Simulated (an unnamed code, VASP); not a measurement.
## One calculation of SnO2, two programs

Contents of INCAR:

```
ALGO = Normal ; EDIFF = 1E-6
ENCUT = 520 ; GGA = PE
ISIF = 2 ; ISMEAR = 0
LASPH = T ; LCHARG = T
LELF = T ; LREAL = F
LVHAR = T ; LWAVE = F
NBANDS = 64 ; NELM = 80
PREC = Accurate ; SIGMA = 0.05
```

The input KPOINTS:

```
k-points
0
Gamma
  6 6 6
```

File POSCAR:

```
SnO2
1.0
    0.0000000000      4.5220682583      4.5220682583
    4.5220682583      0.0000000000      4.5220682583
    4.5220682583      4.5220682583      0.0000000000
Sn O
4 8
Direct
    0.1446812598      0.1053187402      0.6053187402
    0.6250000000      0.1250000000      0.1250000000
    0.1250000000      0.6250000000      0.1250000000
    0.1250000000      0.1250000000      0.1250000000
    0.8910551956      0.8910551956      0.8910551956
    0.8910551956      0.3268344131      0.8910551956
    0.8910551956      0.8910551956      0.3268344131
    0.3268344131      0.8910551956      0.8910551956
    0.9231655869      0.3589448044      0.3589448044
    0.3589448044      0.3589448044      0.9231655869
    0.3589448044      0.9231655869      0.3589448044
    0.3589448044      0.3589448044      0.3589448044
```

Input for the unnamed code:

```yaml
crystal:
  lattice:
    - [0.0, 4.5220682583, 4.5220682583]
    - [4.5220682583, 0.0, 4.5220682583]
    - [4.5220682583, 4.5220682583, 0.0]
  atoms:
    - { symbol: Sn, position: [0.1446812598, 0.1053187402, 0.6053187402] }
    - { symbol: Sn, position: [0.625, 0.125, 0.125] }
    - { symbol: Sn, position: [0.125, 0.625, 0.125] }
    - { symbol: Sn, position: [0.125, 0.125, 0.125] }
    - { symbol: O, position: [0.8910551956, 0.8910551956, 0.8910551956] }
    - { symbol: O, position: [0.8910551956, 0.3268344131, 0.8910551956] }
    - { symbol: O, position: [0.8910551956, 0.8910551956, 0.3268344131] }
    - { symbol: O, position: [0.3268344131, 0.8910551956, 0.8910551956] }
    - { symbol: O, position: [0.9231655869, 0.3589448044, 0.3589448044] }
    - { symbol: O, position: [0.3589448044, 0.3589448044, 0.9231655869] }
    - { symbol: O, position: [0.3589448044, 0.9231655869, 0.3589448044] }
    - { symbol: O, position: [0.3589448044, 0.3589448044, 0.3589448044] }
basis:
  ecutwfc: 420
kpoints:
  mp_grid: { grid: [6, 6, 6] }
hamiltonian:
  xc: pbe
  pseudopotentials: { kind: paw, paw: { folder: soft_1 } }
scf:
  occupations: { method: gaussian, width: 0.05 }
output:
  forces: true
  stress: true
  eigenvalues: true
```

Alike in both runs: task single point; functional PBE; k mesh 6 × 6 × 6; occupations gaussian, width 0.05 eV; no spin polarisation.

|  | VASP | unnamed code |
| --- | --- | --- |
| version | VASP 6.6.1 | unnamed code |
| potentials or method | VASP PAW PBE potentials, release 64 (Sn_d, O) | scalar-relativistic, plane waves, PAW |
| plane-wave cutoff (eV) | 520 | 420 |
| valence electrons in the cell | 104 | 104 |

The unnamed code gave:

```
gap on the k mesh at the Fermi level (eV)                     : 1.56
least direct gap on the mesh (eV)                             : 1.56
pressure (GPa)                                                : 0.8
traceless stress, the component that is largest in VASP (GPa) : 1.54
rms of the force components (eV/Å)                            : 0.895
```

**Question.** Which values does VASP return?

**Answer.** gap on the k mesh at the Fermi level (eV): 1.53; least direct gap on the mesh (eV): 1.53; pressure (GPa): 1.3; traceless stress, the component that is largest in VASP (GPa): 1.54; rms of the force components (eV/Å): 0.908.

Atom by atom the forces differ by 0.031 eV/Å (rms over components).

How long it took:

- unnamed code: 38 s of wall time on 4 threads of an Arm Neoverse N1, started by `dft run input.yaml --threads 4 --pin off --max-ram 8192MiB --backend cpu --events-out ev --progress --plain --runs-dir out`.

Each run was timed once on a host shared with other jobs, which can slow it. A run may also have computed things that aren't shown. The unnamed code was a development build.
